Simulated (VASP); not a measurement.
# SnO2 (C2/c) in VASP: a series of runs

Runs on SnO2. Level: PBE. Tasks: single point, relaxation of cell and atoms.

Program: VASP 6.6.1. These are calculated values, not measurements. Logs are shortened: lines on timing, memory, paths and dates and some standing lists are left out, and cuts for length are marked.

**1. The cell of the first run**

The structure is monoclinic, space group C2/c (No. 15). Conventional cell: a = 5.490 Å, b = 5.808 Å, c = 5.622 Å, α = 90.00°, β = 114.19°, γ = 90.00°. Sn (site symmetry 2) has 6 O at 1.80 to 2.31 Å within 2.4 Å. Within 2.4 Å of O (site symmetry 1) lie 3 Sn at 1.80 to 2.31 Å and 1 O at 1.98 Å.

**2. Single point, PBE**

The input, INCAR:

```
PREC     = Accurate       # precision mode
ENCUT    = 520            # plane-wave cutoff, eV
EDIFF    = 1E-7           # SCF threshold, eV
ISMEAR   = 0              # smearing method
SIGMA    = 0.1            # smearing width, eV
LREAL    = F              # projectors in reciprocal space
LASPH    = T              # aspherical terms in the spheres
NELM     = 80             # most SCF steps
ALGO     = Normal         # electronic algorithm
ISIF     = 2              # what is computed and relaxed
LWAVE    = F              # write WAVECAR
LCHARG   = F              # write CHGCAR
GGA      = PE             # functional
NBANDS   = 35             # bands
```

The input, KPOINTS:

```
regular mesh
0
Gamma
  4 4 4
```

The input, POSCAR:

```
SnO2
1.0
    2.7450463300     -2.9041259000      0.0000000000
    2.7450463300      2.9041259000      0.0000000000
   -2.3038244200      0.0000000000      5.1283138000
Sn O
2 4
Direct
    0.4251840600      0.5748159400      0.2500000000
    0.5748159400      0.4251840600      0.7500000000
    0.8274544500      0.5880697800      0.0908997300
    0.1725455500      0.4119302200      0.9091002700
    0.4119302200      0.1725455500      0.4091002700
    0.5880697800      0.8274544500      0.5908997300
```

Potentials or basis: VASP PAW PBE potentials, release 64 (Sn_d, O).

Launch:

```console
$ cat potpaw_PBE.64/Sn_d/POTCAR potpaw_PBE.64/O/POTCAR > POTCAR
$ mpirun -np 1 vasp_std > vasp.out
```

OUTCAR:

```text
PREC = Accurate
   ENCUT = 520
   EDIFF = 1E-7
   ISMEAR = 0
   LREAL = F
   LASPH = T
   NELM = 80
   ISIF = 2
   GGA = PE

 ion  position               nearest neighbor table
   1  0.425  0.575  0.250-   4 1.80   6 1.80   5 2.05   3 2.05   5 2.31   3 2.31   2 2.94   2 2.94
                             2 3.64   2 3.64
   2  0.575  0.425  0.750-   3 1.80   5 1.80   4 2.05   6 2.05   4 2.31   6 2.31   1 2.94   1 2.94
                             1 3.64   1 3.64
   3  0.827  0.588  0.091-   2 1.80   1 2.05   1 2.31
   4  0.173  0.412  0.909-   1 1.80   2 2.05   2 2.31
   5  0.412  0.173  0.409-   2 1.80   1 2.05   1 2.31
   6  0.588  0.827  0.591-   1 1.80   2 2.05   2 2.31

  LATTYP: Found a base centered monoclinic cell.
 ALAT       =     5.4900926600
 B/A-ratio  =     1.0579515064
 C/A-ratio  =     1.0240317035
 COS(beta)  =    -0.4097852297

  Lattice vectors:

 A1 = (   2.7450463300,  -2.9041259000,   0.0000000000)
 A2 = (   2.7450463300,   2.9041259000,   0.0000000000)
 A3 = (  -2.3038244200,   0.0000000000,   5.1283138000)

Analysis of symmetry for initial positions (statically):
=====================================================================
 Subroutine PRICEL returns:
 Original cell was already a primitive cell.

 Routine SETGRP: Setting up the symmetry group for a
 base centered monoclinic supercell.

 Subroutine GETGRP returns: Found  4 space group operations
 (whereof  2 operations were pure point group operations)
 out of a pool of  4 trial point group operations.

The static configuration has the point symmetry S_2 .
 The point group associated with its full space group is C_2h.

Analysis of symmetry for dynamics (positions and initial velocities):
=====================================================================
 Subroutine PRICEL returns:
 Original cell was already a primitive cell.

 Routine SETGRP: Setting up the symmetry group for a
 base centered monoclinic supercell.

 Subroutine GETGRP returns: Found  4 space group operations
 (whereof  2 operations were pure point group operations)
 out of a pool of  4 trial point group operations.

The dynamic configuration has the point symmetry S_2 .
 The point group associated with its full space group is C_2h.

 Subroutine INISYM returns: Found  4 space group operations
 (whereof  2 operations are pure point group operations),
 and found     1 'primitive' translations

----------------------------------------------------------------------------------------

                                     Primitive cell

  volume of cell :      81.7654

  direct lattice vectors                    reciprocal lattice vectors
     2.745046330 -2.904125900  0.000000000     0.182146288 -0.172168844  0.081826714
     2.745046330  2.904125900  0.000000000     0.182146288  0.172168844  0.081826714
    -2.303824420  0.000000000  5.128313800     0.000000000  0.000000000  0.194995868

  length of vectors
     3.996151473  3.996151473  5.622028939     0.263656960  0.263656960  0.194995868

  position of ions in fractional coordinates (direct lattice)
     0.425184060  0.574815940  0.250000000
     0.574815940  0.425184060  0.750000000
     0.827454450  0.588069780  0.090899730
     0.172545550  0.411930220  0.909100270
     0.411930220  0.172545550  0.409100270
     0.588069780  0.827454450  0.590899730

  ion indices of the primitive-cell ions
   primitive index   ion index
                 1           1
                 2           2
                 3           3
                 4           4
                 5           5
                 6           6

----------------------------------------------------------------------------------------

 KPOINTS: regular mesh

Automatic generation of k-mesh.
 Grid dimensions read from file:
 generate k-points for:    4    4    4

 Generating k-lattice:

  Cartesian coordinates                     Fractional coordinates (reciprocal lattice)
     0.045536572 -0.043042211  0.020456679     0.250000000  0.000000000  0.000000000
     0.045536572  0.043042211  0.020456679     0.000000000  0.250000000  0.000000000
     0.000000000  0.000000000  0.048748967     0.000000000  0.000000000  0.250000000

  Length of vectors
     0.065914240  0.065914240  0.048748967

  Shift w.r.t. Gamma in fractional coordinates (k-lattice)
     0.000000000  0.000000000  0.000000000

 Subroutine IBZKPT returns following result:
 ===========================================

 Found     24 irreducible k-points:

 Following reciprocal coordinates:
            Coordinates               Weight
  0.000000  0.000000  0.000000      1.000000
  0.250000  0.000000  0.000000      4.000000
  0.500000  0.000000  0.000000      2.000000
  0.250000  0.250000  0.000000      2.000000
  0.500000  0.250000  0.000000      4.000000
 -0.250000  0.250000  0.000000      2.000000
[... 16 lines left out ...]
 -0.250000  0.250000  0.500000      2.000000
  0.500000  0.500000  0.500000      1.000000
   k-points           NKPTS =     24   k-points in BZ     NKDIM =     24   number of bands    NBANDS=     35
   number of dos      NEDOS =    301   number of ions     NIONS =      6
   total plane-waves  NPLWV =  37800
   dimension x,y,z NGX =    30 NGY =   30 NGZ =   42
   dimension x,y,z NGXF=    60 NGYF=   60 NGZF=   84
   ions per type =               2   4
   NGX,Y,Z   is equivalent  to a cutoff of  12.48, 12.48, 12.42 a.u.
   NGXF,Y,Z  is equivalent  to a cutoff of  24.96, 24.96, 24.84 a.u.
 SYSTEM =  unknown system
   PREC   = accura    normal or accurate (medium, high low for compatibility)
   ISTART =      0    job   : 0-new  1-cont  2-samecut
   ICHARG =      2    charge: 1-file 2-atom 10-const
   ISPIN  =      1    spin polarized calculation?
   LNONCOLLINEAR =      F non collinear calculations
   LSORBIT =      F    spin-orbit coupling
   LASPH  =      T    aspherical Exc in radial PAW
   ENCUT  =  520.0 eV  38.22 Ry    6.18 a.u.   7.43  7.43 10.45*2*pi/ulx,y,z
   NELM   =     80;   NELMIN=  2; NELMDL= -5     # of ELM steps
   EDIFF  = 0.1E-06   stopping-criterion for ELM
   LREAL  =      F    real-space projection
   EDIFFG = 0.1E-05   stopping-criterion for IOM
   NSW    =      0    number of steps for IOM
   IBRION =     -1    ionic relax: 0-MD 1-quasi-New 2-CG
   NFREE  =      0    steps in history (QN), initial steepest desc. (CG)
   ISIF   =      2    stress and relaxation
   ISYM   =      2    0-nonsym 1-usesym 2-fastsym
   POTIM  = 0.5000    time-step for ionic-motion
   TEBEG  =    0.0;   TEEND  =   0.0 temperature during run
   PSTRESS=    0.0 pullay stress
   NELECT =      52.0000    total number of electrons
   NUPDOWN=      -1.0000    fix difference up-down
   EMIN   =  10.00;   EMAX   =-10.00  energy-range for DOS
   EFERMI =   0.00;   METHOD = LEGACY
   ISMEAR =     0;   SIGMA  =   0.10  broadening in eV -4-tet -1-fermi 0-gaus
   EFERMI_NEDOS =   21; number of points for ismear=-14 and -15
   IALGO  =     38    algorithm
   IMIX   =      4    mixing-type and parameters
     AMIX     =   0.40;   BMIX     =  1.00
     AMIX_MAG =   1.60;   BMIX_MAG =  1.00
  volume/ion in A,a.u.               =      13.63        91.96
  Fermi-wavevector in a.u.,A,eV,Ry     =   1.407838  2.660428 26.966857  1.982008
  Thomas-Fermi vector in A             =   2.530057
   LORBIT       =      0    0 simple, 1 ext, 2 COOP (PROOUT), +10 PAW based schemes
   GGA     = PE    functional components
   LHFCALC =     F    Hartree Fock is set to
   AEXX    =    0.0000 exact exchange contribution
   IVDW    =     0    specifies the selected vdW correction
   LEPSILON=     F    determine dielectric tensor
   LRPA    =     F    only Hartree local field effects (RPA)
 non-spin polarized calculation
 Gauss-broadening in eV      SIGMA  =   0.10
  energy-cutoff  :      520.00
  volume of cell :       81.77
 maximum number of plane-waves:      2215
 NGX is ok and might be reduce to    30

 number of electron      51.9999983 magnetization

 Free energy of the ion-electron system (eV)
  ---------------------------------------------------
  ext. energy  EPLUGINS =         0.00000000
  ---------------------------------------------------
  free energy    TOTEN  =       -30.90609318 eV

  energy without entropy =      -30.90609318  energy(sigma->0) =      -30.90609318

 E-fermi :   5.6970     XC(G=0): -10.1658

 val. band max:        5.1463368574   @ k =   0.2500   0.0000   0.2500
 cond. band min:       6.3550175808   @ k =   0.0000   0.0000   0.0000
 fundamental gap:      1.2086807234
 Fermi energy:         5.6969910125

 k-point     1 :       0.0000    0.0000    0.0000
  band No.  band energies     occupation
      1     -16.9380      2.00000
      2     -16.7899      2.00000
      3     -15.9274      2.00000
      4     -15.6472      2.00000
      5     -15.2731      2.00000
      6     -15.2368      2.00000
[... 27 lines left out ...]
     34      15.5546      0.00000
     35      16.2921      0.00000

 k-point     2 :       0.2500    0.0000    0.0000
  band No.  band energies     occupation
      1     -16.9524      2.00000
      2     -16.7998      2.00000
      3     -15.8091      2.00000
      4     -15.6200      2.00000
      5     -15.2655      2.00000
      6     -15.2300      2.00000
[... 27 lines left out ...]
     34      15.6430      0.00000
     35      16.7816      0.00000

 k-point     3 :       0.5000    0.0000    0.0000
  band No.  band energies     occupation
      1     -16.9682      2.00000
      2     -16.8046      2.00000
      3     -15.6721      2.00000
      4     -15.6249      2.00000
      5     -15.2605      2.00000
      6     -15.2053      2.00000
[... 27 lines left out ...]
     34      16.0869      0.00000
     35      17.0800      0.00000

 k-point     4 :       0.2500    0.2500    0.0000
  band No.  band energies     occupation
      1     -16.9757      2.00000
      2     -16.7947      2.00000
      3     -15.6878      2.00000
      4     -15.5840      2.00000
      5     -15.2735      2.00000
      6     -15.1867      2.00000
[... 27 lines left out ...]
     34      15.5591      0.00000
     35      16.8911      0.00000

 k-point     5 :       0.5000    0.2500    0.0000
  band No.  band energies     occupation
      1     -17.0587      2.00000
      2     -16.7005      2.00000
      3     -15.7763      2.00000
      4     -15.4568      2.00000
      5     -15.2560      2.00000
      6     -15.2030      2.00000
[... 638 lines left out ...]
 k-point    22 :       0.5000    0.2500    0.5000
  band No.  band energies     occupation
      1     -17.0076      2.00000
      2     -16.7951      2.00000
      3     -15.6263      2.00000
      4     -15.3942      2.00000
      5     -15.2879      2.00000
      6     -15.1969      2.00000
[... 27 lines left out ...]
     34      15.5173      0.00000
     35      16.7364      0.00000

 k-point    23 :      -0.2500    0.2500    0.5000
  band No.  band energies     occupation
      1     -16.9130      2.00000
      2     -16.9130      2.00000
      3     -15.4545      2.00000
      4     -15.4545      2.00000
      5     -15.2542      2.00000
      6     -15.2542      2.00000
[... 27 lines left out ...]
     34      15.7874      0.00000
     35      16.9772      0.00000

 k-point    24 :       0.5000    0.5000    0.5000
  band No.  band energies     occupation
      1     -16.9041      2.00000
      2     -16.9041      2.00000
      3     -15.4848      2.00000
      4     -15.4848      2.00000
      5     -15.2101      2.00000
      6     -15.2101      2.00000
[... 27 lines left out ...]
     34      15.5208      0.00000
     35      17.3211      0.00000

------------------------ aborting loop because EDIFF is reached ----------------------------------------

  FORCE on cell =-STRESS in cart. coord.  units (eV):
  Direction    XX          YY          ZZ          XY          YZ          ZX
  --------------------------------------------------------------------------------------
  -------------------------------------------------------------------------------------
  Total        9.3332090     13.7564383     43.6587153      0.0000000      0.0000000      0.0448160
  in kB      182.8823804    269.5546825    855.4838761      0.0000000      0.0000000      0.8781611
  external PRESSURE =     435.9736463 kB  Pullay stress =       0.0000000 kB

 VOLUME and BASIS-vectors are now :
 -----------------------------------------------------------------------------
  energy-cutoff  :      520.00
  volume of cell :       81.77
      direct lattice vectors                 reciprocal lattice vectors
     2.745046330 -2.904125900  0.000000000     0.182146288 -0.172168844  0.081826714
     2.745046330  2.904125900  0.000000000     0.182146288  0.172168844  0.081826714
    -2.303824420  0.000000000  5.128313800     0.000000000  0.000000000  0.194995868

 POSITION                                       TOTAL-FORCE (eV/Angst)
 -----------------------------------------------------------------------------------
      2.16909      0.43455      1.28208         0.000000      0.264879     -0.000000
      1.01718     -0.43455      3.84624         0.000000     -0.264879      0.000000
      3.67626     -0.69520      0.46616        -0.926841      2.354217      8.137552
     -0.48999      0.69520      4.66215         0.926841     -2.354217     -8.137552
      0.66192     -0.69520      2.09799         0.926841      2.354217     -8.137552
      2.52435      0.69520      3.03032        -0.926841     -2.354217      8.137552
 -----------------------------------------------------------------------------------
    total drift:                                0.000000      0.000000      0.000000

  FREE ENERGIE OF THE ION-ELECTRON SYSTEM (eV)
  ---------------------------------------------------
  free  energy   TOTEN  =       -30.9060931777 eV

  energy  without entropy=      -30.9060931777  energy(sigma->0) =      -30.90609318
```

Run time: 64 s. Hardware: 1 thread of Oxide Virtual Turin-like, shared host; peak memory 0.18 GiB.

What came out:

| Property | Result |
| --- | --- |
| Free energy | -30.9061 eV |
| Pressure | 43.6 GPa |
| Largest force | 8.522 eV/Å |
| Band gap on the k mesh | 1.21 eV (least direct gap 1.37 eV) |

Forces in eV/Å, atoms in the order of the input:
```
Sn   0.000  0.265  0.000
Sn   0.000 -0.265  0.000
O   -0.927  2.354  8.138
O    0.927 -2.354 -8.138
O    0.927  2.354 -8.138
O   -0.927 -2.354  8.138
```

Stress tensor (GPa, compression positive):
```
18.29  0.00  0.09
 0.00 26.96  0.00
 0.09  0.00 85.55
```

Caveat: the stress differs along the axes, from 18 to 86 GPa; spin-orbit coupling is left out, which moves the levels of the heavy elements; forces of over 1 eV/Å act on the atoms, so gaps and moduli don't describe the material at rest.

[end of part 1 of 2]
